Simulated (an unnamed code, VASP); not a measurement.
One calculation of Co4Ge, two programs

```
CELL_PARAMETERS angstrom
3.77019 0.00000 0.00000
-1.88510 3.26508 0.00000
0.00000 0.00000 6.96747
ATOMIC_POSITIONS crystal
Co 0.00000 0.00000 0.67748
Co 0.00000 0.00000 0.32252
Co 0.33333 0.66667 0.50000
Co 0.66667 0.33333 0.50000
Ge 0.00000 0.00000 0.00000
```

Alike in both runs: functional PBE; k mesh 6 × 6 × 4; occupations gaussian, width 0.1 eV; collinear spin.

The unnamed code relaxed the structure, and its values are those at the end. VASP's run is a single point on that final structure, the one shown.

|  | VASP | unnamed code |
| --- | --- | --- |
| version | VASP 6.6.1 | unnamed code |
| potentials or method | VASP PAW PBE potentials, release 64 (Co_sv, Ge_d) | scalar-relativistic, plane waves, PAW |
| plane-wave cutoff (eV) | 690 | 420 |
| valence electrons in the cell | 82 | 82 |

The unnamed code gave:

| Quantity | Value |
| --- | --- |
| gap on the k mesh at the Fermi level (eV) | none |
| pressure (GPa) | 0.0 |
| rms of the force components (eV/Å) | 0.000 |
| net moment per atom (μB) | 1.14 |
| size of the moment on the site where the two differ most (μB) | 0.06 |

Q: What did VASP give for the same quantities?

A: gap on the k mesh at the Fermi level (eV): none; pressure (GPa): -0.5; rms of the force components (eV/Å): 0.009; net moment per atom (μB): 1.14; size of the moment on the site where the two differ most (μB): 0.10.

Site moments also hang on the region over which each program counts them. A gap of «none» marks a metal or a gap that the smearing closes.

Cost of the runs:

|  | unnamed code | VASP |
| --- | --- | --- |
| wall time | 219 s | not given |
| run on | 1 thread | 1 core |
| processor | Arm Neoverse V1 | Intel Xeon Platinum 8375C (Ice Lake) |
| launch command | `dft run input.yaml --threads 1 --pin off --max-ram 2560MiB --backend cpu --events-out ev --progress --plain --runs-dir out` | `mpirun -np 1 vasp_std > vasp.out` |

Each run was timed once on a host shared with other jobs, which can slow it. The unnamed code's time covers its whole relaxation, of 13 steps. The unnamed code was a development build.
